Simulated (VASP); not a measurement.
Here is a VASP 6.6.1 calculation.

Contents of INCAR:

```
PREC = Accurate
ENCUT = 600
EDIFF = 1E-6
ISMEAR = 0
SIGMA = 0.1
LREAL = False
LASPH = True
NELM = 120
ALGO = Normal
ISIF = 2
LWAVE = False
LCHARG = True
GGA = PE
LELF = True
LVHAR = True
NBANDS = 12
GGA_COMPAT = False
```

Contents of KPOINTS:

```
regular mesh
0
Gamma
  20 20 20
```

File POSCAR:

```
Cu
1.0
    0.0000000000      1.8144667724      1.8144667724
    1.8144667724      0.0000000000      1.8144667724
    1.8144667724      1.8144667724      0.0000000000
Cu
1
Direct
    0.0000000000      0.0000000000      0.0000000000
```

Potentials or basis: VASP PAW PBE potentials, release 64 (Cu).

The run is started by

```bash
$ cat potpaw_PBE.64/Cu/POTCAR > POTCAR
$ mpirun -np 1 vasp_std > vasp.out
```

Problem. Estimate the band gap on the k mesh.

Solution. Zero (an odd number of electrons rules out a gap without spin polarisation).

Problem. Predict the pressure.

Solution. 0.7 GPa.

Time and hardware: the PBE single point behind this took 70 s of wall time on one MPI rank of Intel Xeon 8481C. The host was shared with other jobs.
